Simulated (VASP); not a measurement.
# W4N in VASP: relaxation of the atoms with PBE

Aim: the relaxation of the atoms of W4N with PBE.

Program: VASP 6.6.1. These are calculated values, not measurements. Logs are shortened: lines on timing, memory, paths and dates and some standing lists are left out, and cuts for length are marked.

### 1 The cell of the first run

The cell holds a slab with vacuum, 5 atoms: a = 3.184 Å, b = 3.184 Å, c = 20.143 Å, α = 90.00°, β = 90.00°, γ = 90.00°.

### 2 Relaxation of the atoms, PBE

File INCAR:

```
PREC     = Accurate       # precision mode
ENCUT    = 520            # plane-wave cutoff, eV
EDIFF    = 1E-6           # SCF threshold, eV
ISMEAR   = 0              # smearing method
SIGMA    = 0.1            # smearing width, eV
LREAL    = False          # projectors in reciprocal space
LASPH    = True           # aspherical terms in the spheres
NELM     = 60             # most SCF steps
ALGO     = Fast           # electronic algorithm
ISIF     = 2              # what is computed and relaxed
LWAVE    = False          # write WAVECAR
LCHARG   = False          # write CHGCAR
LDIPOL   = True         
IDIPOL   = 3            
DIPOL    = 0.5 0.5 0.354
GGA      = PE             # functional
IBRION   = 2              # ionic algorithm
NSW      = 36             # ionic steps
EDIFFG   = -0.025         # ionic threshold
```

File KPOINTS:

```
regular mesh
0
Gamma
  8 8 1
```

File POSCAR:

```
W4N
1.0
    3.1836991688      0.0000000000      0.0000000000
    0.0000000000      3.1836991688      0.0000000000
    0.0000000000      0.0000000000     20.1425775749
W N
4 1
Selective dynamics
Direct
    0.5000000000      0.5000000000      0.1985843165  F F F
    0.0000000000      0.0000000000      0.2776134069  F F F
    0.5000000000      0.5000000000      0.3599451800  F F F
    0.0000000000      0.0000000000      0.4290700901  F F F
    0.2500000000      0.2500000000      0.5065179735  F F T
```

Potentials or basis: VASP PAW PBE potentials, release 64 (W_sv, N).

Run with:

```sh
$ cat potpaw_PBE.64/W_sv/POTCAR potpaw_PBE.64/N/POTCAR > POTCAR
$ mpirun -np 1 vasp_std > vasp.out
```

OUTCAR:

```text
PREC = Accurate
   ENCUT = 520
   EDIFF = 1E-6
   ISMEAR = 0
   LREAL = False
   LASPH = True
   NELM = 60
   ISIF = 2
   GGA = PE
   IBRION = 2
   NSW = 36
   EDIFFG = -0.025

 ion  position               nearest neighbor table
   1  0.500  0.500  0.199-   2 2.76   2 2.76   2 2.76   2 2.76   3 3.25
   2  0.000  0.000  0.278-   1 2.76   1 2.76   1 2.76   1 2.76   3 2.80   3 2.80   3 2.80   3 2.80
                             4 3.05
   3  0.500  0.500  0.360-   4 2.65   4 2.65   4 2.65   4 2.65   2 2.80   2 2.80   2 2.80   2 2.80
                             1 3.25
   4  0.000  0.000  0.429-   5 1.92   3 2.65   3 2.65   3 2.65   3 2.65   2 3.05
   5  0.250  0.250  0.507-   4 1.92

  LATTYP: Found a simple tetragonal cell.
 ALAT       =     3.1836991688
 C/A-ratio  =     6.3267841925

  Lattice vectors:

 A1 = (   3.1836991688,   0.0000000000,   0.0000000000)
 A2 = (   0.0000000000,   3.1836991688,   0.0000000000)
 A3 = (   0.0000000000,   0.0000000000,  20.1425775749)

Analysis of symmetry for initial positions (statically):
=====================================================================
 Subroutine PRICEL returns:
 Original cell was already a primitive cell.

 Routine SETGRP: Setting up the symmetry group for a
 simple tetragonal supercell.

 Subroutine GETGRP returns: Found  2 space group operations
 (whereof  2 operations were pure point group operations)
 out of a pool of 16 trial point group operations.

The static configuration has the point symmetry C_1h.

Analysis of symmetry for dynamics (positions and initial velocities):
=====================================================================
 Subroutine PRICEL returns:
 Original cell was already a primitive cell.

 Routine SETGRP: Setting up the symmetry group for a
 simple tetragonal supercell.

 Subroutine GETGRP returns: Found  2 space group operations
 (whereof  2 operations were pure point group operations)
 out of a pool of 16 trial point group operations.

The dynamic configuration has the point symmetry C_1h.

Analysis of constrained symmetry for selective dynamics:
=====================================================================
 Subroutine PRICEL returns:
 Original cell was already a primitive cell.

 Routine SETGRP: Setting up the symmetry group for a
 simple tetragonal supercell.

 Subroutine GETGRP returns: Found  2 space group operations
 (whereof  2 operations were pure point group operations)
 out of a pool of 16 trial point group operations.

The constrained configuration has the point symmetry C_1h.

 Subroutine INISYM returns: Found  2 space group operations
 (whereof  2 operations are pure point group operations),
 and found     1 'primitive' translations

----------------------------------------------------------------------------------------

                                     Primitive cell

  volume of cell :     204.1640

  direct lattice vectors                    reciprocal lattice vectors
     3.183699169  0.000000000  0.000000000     0.314100029  0.000000000  0.000000000
     0.000000000  3.183699169  0.000000000     0.000000000  0.314100029  0.000000000
     0.000000000  0.000000000 20.142577575     0.000000000  0.000000000  0.049646079

  length of vectors
     3.183699169  3.183699169 20.142577575     0.314100029  0.314100029  0.049646079

  position of ions in fractional coordinates (direct lattice)
     0.500000000  0.500000000  0.198584317
     0.000000000  0.000000000  0.277613407
     0.500000000  0.500000000  0.359945180
     0.000000000  0.000000000  0.429070090
     0.250000000  0.250000000  0.506517974

  ion indices of the primitive-cell ions
   primitive index   ion index
                 1           1
                 2           2
                 3           3
                 4           4
                 5           5

----------------------------------------------------------------------------------------

 KPOINTS: regular mesh

Automatic generation of k-mesh.
 Grid dimensions read from file:
 generate k-points for:    8    8    1

 Generating k-lattice:

  Cartesian coordinates                     Fractional coordinates (reciprocal lattice)
     0.039262504  0.000000000  0.000000000     0.125000000  0.000000000  0.000000000
     0.000000000  0.039262504  0.000000000     0.000000000  0.125000000  0.000000000
     0.000000000  0.000000000  0.049646079     0.000000000  0.000000000  1.000000000

  Length of vectors
     0.039262504  0.039262504  0.049646079

  Shift w.r.t. Gamma in fractional coordinates (k-lattice)
     0.000000000  0.000000000  0.000000000

 Subroutine IBZKPT returns following result:
 ===========================================

 Found     21 irreducible k-points:

 Following reciprocal coordinates:
            Coordinates               Weight
  0.000000  0.000000  0.000000      1.000000
  0.125000  0.000000  0.000000      4.000000
  0.250000  0.000000  0.000000      4.000000
  0.375000  0.000000  0.000000      4.000000
  0.500000  0.000000  0.000000      2.000000
  0.125000  0.125000  0.000000      2.000000
[... 13 lines left out ...]
  0.500000  0.375000  0.000000      4.000000
  0.500000  0.500000  0.000000      1.000000
   k-points           NKPTS =     21   k-points in BZ     NKDIM =     21   number of bands    NBANDS=     36
   number of dos      NEDOS =    301   number of ions     NIONS =      5
   total plane-waves  NPLWV =  86400
   dimension x,y,z NGX =    24 NGY =   24 NGZ =  150
   dimension x,y,z NGXF=    48 NGYF=   48 NGZF=  300
   ions per type =               4   1
   NGX,Y,Z   is equivalent  to a cutoff of  12.53, 12.53, 12.38 a.u.
   NGXF,Y,Z  is equivalent  to a cutoff of  25.06, 25.06, 24.76 a.u.
 SYSTEM =  unknown system
   PREC   = accura    normal or accurate (medium, high low for compatibility)
   ISTART =      0    job   : 0-new  1-cont  2-samecut
   ICHARG =      2    charge: 1-file 2-atom 10-const
   ISPIN  =      1    spin polarized calculation?
   LNONCOLLINEAR =      F non collinear calculations
   LSORBIT =      F    spin-orbit coupling
   LASPH  =      T    aspherical Exc in radial PAW
   ENCUT  =  520.0 eV  38.22 Ry    6.18 a.u.   5.92  5.92 37.45*2*pi/ulx,y,z
   NELM   =     60;   NELMIN=  2; NELMDL= -5     # of ELM steps
   EDIFF  = 0.1E-05   stopping-criterion for ELM
   LREAL  =      F    real-space projection
   EDIFFG = -.3E-01   stopping-criterion for IOM
   NSW    =     36    number of steps for IOM
   IBRION =      2    ionic relax: 0-MD 1-quasi-New 2-CG
   NFREE  =      1    steps in history (QN), initial steepest desc. (CG)
   ISIF   =      2    stress and relaxation
   ISYM   =      2    0-nonsym 1-usesym 2-fastsym
   POTIM  = 0.5000    time-step for ionic-motion
   TEBEG  =    0.0;   TEEND  =   0.0 temperature during run
   PSTRESS=    0.0 pullay stress
   NELECT =      61.0000    total number of electrons
   NUPDOWN=      -1.0000    fix difference up-down
   EMIN   =  10.00;   EMAX   =-10.00  energy-range for DOS
   EFERMI =   0.00;   METHOD = LEGACY
   ISMEAR =     0;   SIGMA  =   0.10  broadening in eV -4-tet -1-fermi 0-gaus
   EFERMI_NEDOS =   21; number of points for ismear=-14 and -15
   IALGO  =     68    algorithm
   IMIX   =      4    mixing-type and parameters
     AMIX     =   0.40;   BMIX     =  1.00
     AMIX_MAG =   1.60;   BMIX_MAG =  1.00
  volume/ion in A,a.u.               =      40.83       275.55
  Fermi-wavevector in a.u.,A,eV,Ry     =   1.094439  2.068191 16.297028  1.197798
  Thomas-Fermi vector in A             =   2.230744
   LORBIT       =      0    0 simple, 1 ext, 2 COOP (PROOUT), +10 PAW based schemes
   GGA     = PE    functional components
   LHFCALC =     F    Hartree Fock is set to
   AEXX    =    0.0000 exact exchange contribution
   IVDW    =     0    specifies the selected vdW correction
   LEPSILON=     F    determine dielectric tensor
   LRPA    =     F    only Hartree local field effects (RPA)
 conjugate gradient relaxation of ions
 non-spin polarized calculation
 RMM-DIIS sequential band-by-band and
 Gauss-broadening in eV      SIGMA  =   0.10
  energy-cutoff  :      520.00
  volume of cell :      204.16
 maximum number of plane-waves:      5576
   NGX = 11   NGY = 11   NGZ = 75

 dipolmoment           0.000000      0.000000     -0.468767 electrons x Angstroem

--------------------------------------- Ionic step        1  -------------------------------------------

 number of electron      60.9999990 magnetization

 Free energy of the ion-electron system (eV)
  ---------------------------------------------------
  ext. energy  EPLUGINS =         0.00000000
  ---------------------------------------------------
  free energy    TOTEN  =       -53.94830448 eV

  energy without entropy =      -53.92339207  energy(sigma->0) =      -53.93584828

------------------------ aborting loop because EDIFF is reached ----------------------------------------

  FORCE on cell =-STRESS in cart. coord.  units (eV):
  Direction    XX          YY          ZZ          XY          YZ          ZX
  --------------------------------------------------------------------------------------
  -------------------------------------------------------------------------------------
  Total       -4.4145415     -4.4145415     -5.2783680      0.8497892     -0.4020114     -0.4020087
  in kB      -34.6431279    -34.6431279    -41.4220087      6.6687236     -3.1547857     -3.1547642
  external PRESSURE =     -36.9027548 kB  Pullay stress =       0.0000000 kB
[... 63 lines left out ...]
  energy  without entropy=      -54.2140447949  energy(sigma->0) =      -54.22627090

--------------------------------------- Ionic step        3  -------------------------------------------

 number of electron      60.9999990 magnetization

 dipolmoment           0.000000      0.000000      0.172719 electrons x Angstroem

 Free energy of the ion-electron system (eV)
  ---------------------------------------------------
  ext. energy  EPLUGINS =         0.00000000
  ---------------------------------------------------
  free energy    TOTEN  =       -54.25690400 eV

  energy without entropy =      -54.23195960  energy(sigma->0) =      -54.24443180

 E-fermi :  -0.0323     XC(G=0):  -5.7796

 val. band max:       -0.0349748475   @ k =   0.1250   0.1250   0.0000
 cond. band min:       0.0132520544   @ k =   0.3750   0.0000   0.0000
 fundamental gap:      0.0482269018
 Fermi energy:        -0.0322545707

 k-point     1 :       0.0000    0.0000    0.0000
  band No.  band energies     occupation
      1     -74.0056      2.00000
      2     -73.9095      2.00000
      3     -73.8381      2.00000
      4     -73.6527      2.00000
      5     -38.4546      2.00000
      6     -38.4288      2.00000
[... 808 lines left out ...]
     35       2.6579      0.00000
     36       3.2990      0.00000

------------------------ aborting loop because EDIFF is reached ----------------------------------------

 vacuum level on the upper side and lower side of the slab       (xc-potential included)         1.296        -1.711

  FORCE on cell =-STRESS in cart. coord.  units (eV):
  Direction    XX          YY          ZZ          XY          YZ          ZX
  --------------------------------------------------------------------------------------
  -------------------------------------------------------------------------------------
  Total       -2.3774410     -2.3774410     -0.0865786      2.0603167      1.9061236      1.9061312
  in kB      -18.6569751    -18.6569751     -0.6794261     16.1683416     14.9583107     14.9583704
  external PRESSURE =     -12.6644587 kB  Pullay stress =       0.0000000 kB

 VOLUME and BASIS-vectors are now :
 -----------------------------------------------------------------------------
  energy-cutoff  :      520.00
  volume of cell :      204.16
      direct lattice vectors                 reciprocal lattice vectors
     3.183699169  0.000000000  0.000000000     0.314100029  0.000000000  0.000000000
     0.000000000  3.183699169  0.000000000     0.000000000  0.314100029  0.000000000
     0.000000000  0.000000000 20.142577575     0.000000000  0.000000000  0.049646079
[... 11 lines left out ...]
  FREE ENERGIE OF THE ION-ELECTRON SYSTEM (eV)
  ---------------------------------------------------
  free  energy   TOTEN  =       -54.2569039977 eV

  energy  without entropy=      -54.2319595963  energy(sigma->0) =      -54.24443180

 reached required accuracy - stopping structural energy minimisation

 vacuum level on the upper side and lower side of the slab         7.013         3.911
```

It took 6.7 min on 1 thread of Oxide Virtual Turin-like, shared host; peak memory 0.33 GiB.

Results:

```yaml
Free_energy: -54.2569 eV
Energy_gained_by_relaxing: 61.7 meV/atom
Ionic_steps: 3
Band_gap_on_the_k_mesh: zero (an odd number of electrons rules out a gap without spin polarisation)
```

The path:
```tsv
step	energy change (eV)	largest force on free atoms (eV/Å)	pressure (GPa)
1	0.0000	2.9796	-3.69
2	-0.2902	0.8595	-1.93
3	-0.3086	0.0192	-1.27
```

Final structure:
```yaml
crystal:
  lattice:
    - [3.18370, 0.00000, 0.00000]
    - [0.00000, 3.18370, 0.00000]
    - [0.00000, 0.00000, 20.14258]
  atoms:
    - { symbol: W, position: [0.50000, 0.50000, 0.19858] }
    - { symbol: W, position: [0.00000, 0.00000, 0.27761] }
    - { symbol: W, position: [0.50000, 0.50000, 0.35995] }
    - { symbol: W, position: [0.00000, 0.00000, 0.42907] }
    - { symbol: N, position: [0.25000, 0.25000, 0.49726] }
```

Caveat: spin-orbit coupling is left out, which moves the levels of the heavy elements.

The gap in the log of VASP goes by the Fermi energy; the results here count the filled bands.